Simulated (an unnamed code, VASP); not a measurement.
CsH3 in VASP and in the unnamed code

```
CELL_PARAMETERS angstrom
6.61122 0.00000 0.00000
-3.30561 5.72549 0.00000
0.00000 0.00000 5.56231
ATOMIC_POSITIONS crystal
Cs 0.33333 0.66667 0.00000
H 0.00000 0.00000 0.56721
H 0.00000 0.00000 0.43279
H 0.33333 0.66667 0.50000
```

Alike in both runs: functional PBE; k mesh 6 × 6 × 4; occupations gaussian, width 0.1 eV; no spin polarisation.

The unnamed code relaxed the structure, and its values are those at the end. VASP's run is a single point on that final structure, the one shown.

|  | VASP | unnamed code |
| --- | --- | --- |
| version | VASP 6.6.1 | unnamed code |
| potentials or method | VASP PAW PBE potentials, release 64 (Cs_sv, H) | scalar-relativistic, plane waves, PAW |
| plane-wave cutoff (eV) | 520 | 420 |
| valence electrons in the cell | 12 | 12 |

```csv
,VASP,unnamed code,unnamed code less VASP
gap on the k mesh at the Fermi level (eV),0.98,0.99,+0.015
least direct gap on the mesh (eV),0.99,1.01,+0.014
pressure (GPa),0.1,0.1,+0.02
rms of the force components (eV/Å),0.004,0.009,+0.0050
```

The functional is the same, so the differences come from potentials, cutoffs and numerics.

Neither program's run includes spin-orbit coupling.

Cost of the runs:

- unnamed code: 56 s of wall time on 1 thread of an Arm Neoverse V2, started by `dft run input.yaml --threads 1 --pin off --max-ram 2048MiB --backend cpu --events-out ev --progress --plain --runs-dir out`.

Each time is that of a single run on a host shared with other jobs, which can slow it. The unnamed code's time covers its whole relaxation, of 23 steps. The unnamed code was a development build. These times show the scale of the cost.
